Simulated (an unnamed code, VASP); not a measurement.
## One calculation of ZnS, two programs

```xyz
4
Lattice="1.8869 3.2682 0.0000 -1.8869 3.2682 0.0000 0.0000 0.0000 6.1917" Properties=species:S:1:pos:R:3 pbc="T T T"
Zn    0.0000    2.1788    0.0000
Zn    0.0000    4.3576    3.0959
S     0.0000    2.1788    2.3838
S     0.0000    4.3576    5.4797
```

Alike in both runs: task single point; functional r2SCAN; k mesh 8 × 8 × 4; no spin polarisation.

|  | VASP | unnamed code |
| --- | --- | --- |
| version | VASP 6.6.1 | unnamed code |
| potentials or method | VASP PAW PBE potentials, release 64 (Zn, S) | PAW plane waves |
| plane-wave cutoff (eV) | 550 | 500 |
| occupations | fermi-dirac, width 0.1 eV | fermi-dirac |
| valence electrons in the cell | 36 | 36 |

|  | VASP | unnamed code | unnamed code less VASP |
| --- | --- | --- | --- |
| pressure (GPa) | 2.4 | 2.3 | -0.08 |
| traceless stress, the component that is largest in VASP (GPa) | -1.84 | -1.83 | +0.012 |
| rms of the force components (eV/Å) | 0.213 | 0.212 | -0.0007 |

VASP's potentials were made for PBE, not for r2SCAN. Atom by atom the forces differ by 0.001 eV/Å (rms over components). The unnamed code's warnings: structure snapped to symmetry.
